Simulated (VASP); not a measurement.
# AlAs (Imm2) in VASP: a series of runs

Runs on AlAs. Level: PBEsol. Tasks: relaxation of the atoms.

All numbers are computed with VASP 6.6.1; they aren't measurements. Logs are shortened: lines on timing, memory, paths and dates and some standing lists are left out, and cuts for length are marked.

## (1) The cell of the first run

Symmetry: Imm2, No. 44, orthorhombic system. Conventional cell: a = 3.972 Å, b = 4.014 Å, c = 5.702 Å, α = 90.00°, β = 90.00°, γ = 90.00°. Within 3.2 Å of Al (site symmetry mm2) lie 4 As at 2.45 to 2.46 Å. Within 3.2 Å of As (site symmetry mm2) lie 4 Al at 2.45 to 2.46 Å.

## (2) Relaxation of the atoms, PBEsol (strained cell)

Contents of INCAR:

```
ALGO = Normal
EDIFF = 1E-7
EDIFFG = -0.002
ENCUT = 450
GGA = PS
GGA_COMPAT = F
IBRION = 2
ISIF = 2
ISMEAR = 0
LASPH = T
LCHARG = F
LREAL = F
LWAVE = F
NELM = 120
NELMIN = 4
NSW = 60
PREC = Accurate
SIGMA = 0.02
```

Contents of KPOINTS:

```
k-points
0
Gamma
  8 8 8
```

Contents of POSCAR:

```
AlAs
1.0
   -0.0148955200      2.8237222191      2.8507502496
    2.8237222191     -0.0148955200      2.8507502496
    2.8088266992      2.8088266992      0.0000000000
Al As
1 1
Direct
   -0.0008856226     -0.0008856226      0.0008856226
    0.2508856226      0.2508856226      0.2491143774
```

Potentials or basis: VASP PAW PBE potentials, release 64 (Al, As).

Run with:

```sh
$ cat potpaw_PBE.64/Al/POTCAR potpaw_PBE.64/As/POTCAR > POTCAR
$ mpirun -np 1 vasp_std > vasp.out
```

OUTCAR:

```text
EDIFF = 1E-7
   EDIFFG = -0.002
   ENCUT = 450
   GGA = PS
   IBRION = 2
   ISIF = 2
   ISMEAR = 0
   LASPH = T
   LREAL = F
   NELM = 120
   NELMIN = 4
   NSW = 60
   PREC = Accurate

 ion  position               nearest neighbor table
   1  0.999  0.999  0.001-   2 2.45   2 2.45   2 2.46   2 2.46
   2  0.251  0.251  0.249-   1 2.45   1 2.45   1 2.46   1 2.46

  LATTYP: Found a body centered orthorhombic cell.
 ALAT       =     3.9722808124
 B/A-ratio  =     1.0106062221
 C/A-ratio  =     1.4353216121

  Lattice vectors:

 A1 = (   0.0148955200,  -2.8237222191,  -2.8507502496)
 A2 = (  -0.0148955199,   2.8237222192,  -2.8507502496)
 A3 = (   2.8237222191,  -0.0148955200,   2.8507502496)

Analysis of symmetry for initial positions (statically):
=====================================================================
 Subroutine PRICEL returns:
 Original cell was already a primitive cell.

 Routine SETGRP: Setting up the symmetry group for a
 body centered orthorhombic supercell.

 Subroutine GETGRP returns: Found  4 space group operations
 (whereof  4 operations were pure point group operations)
 out of a pool of  8 trial point group operations.

The static configuration has the point symmetry C_2v.

Analysis of symmetry for dynamics (positions and initial velocities):
=====================================================================
 Subroutine PRICEL returns:
 Original cell was already a primitive cell.

 Routine SETGRP: Setting up the symmetry group for a
 body centered orthorhombic supercell.

 Subroutine GETGRP returns: Found  4 space group operations
 (whereof  4 operations were pure point group operations)
 out of a pool of  8 trial point group operations.

The dynamic configuration has the point symmetry C_2v.

 Subroutine INISYM returns: Found  4 space group operations
 (whereof  4 operations are pure point group operations),
 and found     1 'primitive' translations

----------------------------------------------------------------------------------------

                                     Primitive cell

  volume of cell :      45.4591

  direct lattice vectors                    reciprocal lattice vectors
    -0.014895520  2.823722219  2.850750250    -0.176142068  0.176142068  0.175392425
     2.823722219 -0.014895520  2.850750250     0.176142068 -0.176142068  0.175392425
     2.808826699  2.808826699  0.000000000     0.178010270  0.178010270 -0.175392425

  length of vectors
     4.012531125  4.012531125  3.972280812     0.304654820  0.304654820  0.306818864

  position of ions in fractional coordinates (direct lattice)
     0.999114377  0.999114377  0.000885623
     0.250885623  0.250885623  0.249114377

  ion indices of the primitive-cell ions
   primitive index   ion index
                 1           1
                 2           2

----------------------------------------------------------------------------------------

 KPOINTS: k-points

Automatic generation of k-mesh.
 Grid dimensions read from file:
 generate k-points for:    8    8    8

 Generating k-lattice:

  Cartesian coordinates                     Fractional coordinates (reciprocal lattice)
    -0.022017759  0.022017759  0.021924053     0.125000000  0.000000000  0.000000000
     0.022017759 -0.022017759  0.021924053     0.000000000  0.125000000  0.000000000
     0.022251284  0.022251284 -0.021924053    -0.000000000 -0.000000000  0.125000000

  Length of vectors
     0.038081853  0.038081853  0.038352358

  Shift w.r.t. Gamma in fractional coordinates (k-lattice)
[... 56 lines left out ...]
   IBRION =      2    ionic relax: 0-MD 1-quasi-New 2-CG
   NFREE  =      1    steps in history (QN), initial steepest desc. (CG)
   ISIF   =      2    stress and relaxation
   ISYM   =      2    0-nonsym 1-usesym 2-fastsym
   POTIM  = 0.5000    time-step for ionic-motion
   TEBEG  =    0.0;   TEEND  =   0.0 temperature during run
   PSTRESS=    0.0 pullay stress
   NELECT =       8.0000    total number of electrons
   NUPDOWN=      -1.0000    fix difference up-down
   EMIN   =  10.00;   EMAX   =-10.00  energy-range for DOS
   EFERMI =   0.00;   METHOD = LEGACY
   ISMEAR =     0;   SIGMA  =   0.02  broadening in eV -4-tet -1-fermi 0-gaus
   EFERMI_NEDOS =   21; number of points for ismear=-14 and -15
   IALGO  =     38    algorithm
   IMIX   =      4    mixing-type and parameters
     AMIX     =   0.40;   BMIX     =  1.00
     AMIX_MAG =   1.60;   BMIX_MAG =  1.00
  volume/ion in A,a.u.               =      22.73       153.39
  Fermi-wavevector in a.u.,A,eV,Ry     =   0.917412  1.733658 11.451276  0.841645
  Thomas-Fermi vector in A             =   2.042378
   LORBIT       =      0    0 simple, 1 ext, 2 COOP (PROOUT), +10 PAW based schemes
   GGA     = PS    functional components
   LHFCALC =     F    Hartree Fock is set to
   AEXX    =    0.0000 exact exchange contribution
   IVDW    =     0    specifies the selected vdW correction
   LEPSILON=     F    determine dielectric tensor
   LRPA    =     F    only Hartree local field effects (RPA)
 conjugate gradient relaxation of ions
 non-spin polarized calculation
 Gauss-broadening in eV      SIGMA  =   0.02
  energy-cutoff  :      450.00
  volume of cell :       45.46
 maximum number of plane-waves:      1001
   NGX = 13   NGY = 13   NGZ = 13

--------------------------------------- Ionic step        1  -------------------------------------------

 number of electron       7.9999999 magnetization

 Free energy of the ion-electron system (eV)
  ---------------------------------------------------
  ext. energy  EPLUGINS =         0.00000000
  ---------------------------------------------------
  free energy    TOTEN  =       -10.06257178 eV

  energy without entropy =      -10.06257178  energy(sigma->0) =      -10.06257178

------------------------ aborting loop because EDIFF is reached ----------------------------------------

  FORCE on cell =-STRESS in cart. coord.  units (eV):
  Direction    XX          YY          ZZ          XY          YZ          ZX
  --------------------------------------------------------------------------------------
  -------------------------------------------------------------------------------------
  Total        0.2266318      0.2266318      0.0781702      0.1491579     -0.0000000     -0.0000000
  in kB        7.9874909      7.9874909      2.7550586      5.2569753     -0.0000000     -0.0000000
  external PRESSURE =       6.2433468 kB  Pullay stress =       0.0000000 kB

 VOLUME and BASIS-vectors are now :
 -----------------------------------------------------------------------------
  energy-cutoff  :      450.00
  volume of cell :       45.46
      direct lattice vectors                 reciprocal lattice vectors
    -0.014895520  2.823722219  2.850750250    -0.176142068  0.176142068  0.175392425
     2.823722219 -0.014895520  2.850750250     0.176142068 -0.176142068  0.175392425
     2.808826699  2.808826699  0.000000000     0.178010270  0.178010270 -0.175392425

 POSITION                                       TOTAL-FORCE (eV/Angst)
 -----------------------------------------------------------------------------------
      2.80883      2.80883      5.69645        -0.000000     -0.000000      0.008255
      1.40441      1.40441      1.43042         0.000000      0.000000     -0.008255
 -----------------------------------------------------------------------------------
    total drift:                                0.000000      0.000000     -0.000007

  FREE ENERGIE OF THE ION-ELECTRON SYSTEM (eV)
  ---------------------------------------------------
  free  energy   TOTEN  =       -10.0625717759 eV

  energy  without entropy=      -10.0625717759  energy(sigma->0) =      -10.06257178

--------------------------------------- Ionic step        2  -------------------------------------------

 number of electron       7.9999999 magnetization

 Free energy of the ion-electron system (eV)
  ---------------------------------------------------
  ext. energy  EPLUGINS =         0.00000000
  ---------------------------------------------------
  free energy    TOTEN  =       -10.06257543 eV

  energy without entropy =      -10.06257543  energy(sigma->0) =      -10.06257543

 E-fermi :   3.9910     XC(G=0):  -9.1864

 val. band max:        3.8448822076   @ k =   0.0000   0.0000   0.0000
 cond. band min:       5.0896552682   @ k =   0.5000   0.0000   0.5000
 fundamental gap:      1.2447730606
 Fermi energy:         3.9910206113

 k-point     1 :       0.0000    0.0000    0.0000
  band No.  band energies     occupation
      1      -8.0916      2.00000
      2       3.7497      2.00000
      3       3.7517      2.00000
      4       3.8449      2.00000
      5       5.7384      0.00000
      6       7.9765      0.00000
      7       8.0549      0.00000
      8       8.0972      0.00000
[... 243 lines left out ...]
 k-point    24 :       0.2500    0.0000    0.1250
  band No.  band energies     occupation
      1      -7.5527      2.00000
      2       0.8706      2.00000
      3       2.8698      2.00000
      4       2.9608      2.00000
      5       7.0746      0.00000
      6       7.9194      0.00000
      7       9.3763      0.00000
      8       9.4684      0.00000

 [... further k-points ...]

------------------------ aborting loop because EDIFF is reached ----------------------------------------

  FORCE on cell =-STRESS in cart. coord.  units (eV):
  Direction    XX          YY          ZZ          XY          YZ          ZX
  --------------------------------------------------------------------------------------
  -------------------------------------------------------------------------------------
  Total        0.2271593      0.2271593      0.0788610      0.1556921     -0.0000000     -0.0000000
  in kB        8.0060826      8.0060826      2.7794039      5.4872684     -0.0000000     -0.0000000
  external PRESSURE =       6.2638564 kB  Pullay stress =       0.0000000 kB

 VOLUME and BASIS-vectors are now :
 -----------------------------------------------------------------------------
  energy-cutoff  :      450.00
  volume of cell :       45.46
      direct lattice vectors                 reciprocal lattice vectors
    -0.014895520  2.823722219  2.850750250    -0.176142068  0.176142068  0.175392425
     2.823722219 -0.014895520  2.850750250     0.176142068 -0.176142068  0.175392425
     2.808826699  2.808826699  0.000000000     0.178010270  0.178010270 -0.175392425

 POSITION                                       TOTAL-FORCE (eV/Angst)
 -----------------------------------------------------------------------------------
      2.80883      2.80883      5.69685        -0.000000     -0.000000      0.000823
      1.40441      1.40441      1.43003         0.000000      0.000000     -0.000823
 -----------------------------------------------------------------------------------
    total drift:                                0.000000      0.000000     -0.000013

  FREE ENERGIE OF THE ION-ELECTRON SYSTEM (eV)
  ---------------------------------------------------
  free  energy   TOTEN  =       -10.0625754314 eV

  energy  without entropy=      -10.0625754314  energy(sigma->0) =      -10.06257543

 reached required accuracy - stopping structural energy minimisation
```

Wall time 50 s (1 thread of Oxide Virtual Turin-like, shared host); peak memory 0.14 GiB.

Results:

* Free energy: -10.0626 eV
* Energy gained by relaxing: 0.0 meV/atom
* Ionic steps: 2
* Pressure after relaxing: 0.6 GPa
* Band gap on the k mesh: 1.24 eV (least direct gap 1.89 eV)

Final structure:
```
Al As
1.0
    -0.01490    2.82372    2.85075
     2.82372   -0.01490    2.85075
     2.80883    2.80883    0.00000
Al As
1 1
Direct
  0.99918 0.99918 0.00082
  0.25082 0.25082 0.24918
```

Levels at points of the mesh, in eV from the valence-band top:
| k point | band 2 | band 3 | band 4 | band 5 | band 6 | band 7 |
| --- | --- | --- | --- | --- | --- | --- |
| (0.00, 0.00, 0.00) | -0.10 | -0.09 | 0.00 | 1.89 | 4.13 | 4.21 |
| (0.50, 0.00, 0.00) | -5.67 | -0.92 | -0.80 | 2.05 | 4.54 | 4.65 |
| (0.50, 0.50, 0.00) | -5.54 | -2.26 | -2.14 | 1.28 | 2.22 | 10.19 |
| (0.00, 0.00, 0.50) | -5.64 | -0.93 | -0.89 | 1.96 | 4.52 | 4.56 |
| (0.50, 0.00, 0.50) | -5.48 | -2.27 | -2.26 | 1.24 | 2.12 | 10.10 |

Caveat: the cell differs from its parent crystal (strained cell); the PAW data sets were made with another functional, which shifts forces and pressure a little.

## (3) Relaxation of the atoms, PBEsol (strained cell)

Contents of INCAR:

```
ALGO     = Normal         # electronic algorithm
EDIFF    = 1E-7           # SCF threshold, eV
EDIFFG   = -0.002         # ionic threshold
ENCUT    = 450            # plane-wave cutoff, eV
GGA      = PS             # functional
GGA_COMPAT= False        
IBRION   = 2              # ionic algorithm
ISIF     = 2              # what is computed and relaxed
ISMEAR   = 0              # smearing method
LASPH    = True           # aspherical terms in the spheres
LCHARG   = False          # write CHGCAR
LREAL    = False          # projectors in reciprocal space
LWAVE    = False          # write WAVECAR
NELM     = 120            # most SCF steps
NELMIN   = 4            
NSW      = 60             # ionic steps
PREC     = Accurate       # precision mode
SIGMA    = 0.02           # smearing width, eV
```

KPOINTS is that of step 2.

Contents of POSCAR:

```
AlAs
1.0
   -0.0145656827      2.8233923818      2.8509932873
    2.8233923818     -0.0145656827      2.8509932873
    2.8088266992      2.8088266992      0.0000000000
Al As
1 1
Direct
   -0.0008164138     -0.0008164138      0.0008164138
    0.2508164138      0.2508164138      0.2491835862
```

Potentials or basis: VASP PAW PBE potentials, release 64 (Al, As).

Run with:

```sh
$ cat potpaw_PBE.64/Al/POTCAR potpaw_PBE.64/As/POTCAR > POTCAR
$ mpirun -np 1 vasp_std > vasp.out
```

Wall time 46 s (1 thread of Oxide Virtual Turin-like, shared host); peak memory 0.14 GiB.

The run converged. Its results:

```
Free energy               : -10.0626 eV
Energy gained by relaxing : 0.0 meV/atom
Ionic steps               : 2
Pressure after relaxing   : 0.6 GPa
Band gap on the k mesh    : 1.25 eV (least direct gap 1.90 eV)
```

Stress tensor (GPa, compression positive):
```
0.82 0.54 0.00
0.54 0.82 0.00
0.00 0.00 0.28
```

Final structure:
```yaml
crystal:
  lattice:
    - [-0.01457, 2.82339, 2.85099]
    - [2.82339, -0.01457, 2.85099]
    - [2.80883, 2.80883, 0.00000]
  atoms:
    - { symbol: Al, position: [0.99921, 0.99921, 0.00079] }
    - { symbol: As, position: [0.25079, 0.25079, 0.24921] }
```

Levels at points of the mesh, in eV from the valence-band top:
```csv
k point,band 1,band 2,band 3,band 4,band 5,band 6,band 7,band 8
"(0.00, 0.00, 0.00)",-11.94,-0.09,-0.09,0.00,1.90,4.13,4.21,4.25
"(0.50, 0.00, 0.00)",-10.53,-5.67,-0.92,-0.80,2.05,4.54,4.65,7.54
"(0.50, 0.50, 0.00)",-9.99,-5.54,-2.26,-2.14,1.29,2.22,10.20,10.23
"(0.00, 0.00, 0.50)",-10.50,-5.64,-0.93,-0.89,1.97,4.52,4.56,7.48
"(0.50, 0.00, 0.50)",-9.96,-5.48,-2.27,-2.26,1.25,2.12,10.10,10.27
```

Caveat: the cell differs from its parent crystal (strained cell); the PAW data sets were made with another functional, which shifts forces and pressure a little. A k mesh can miss the band edges.
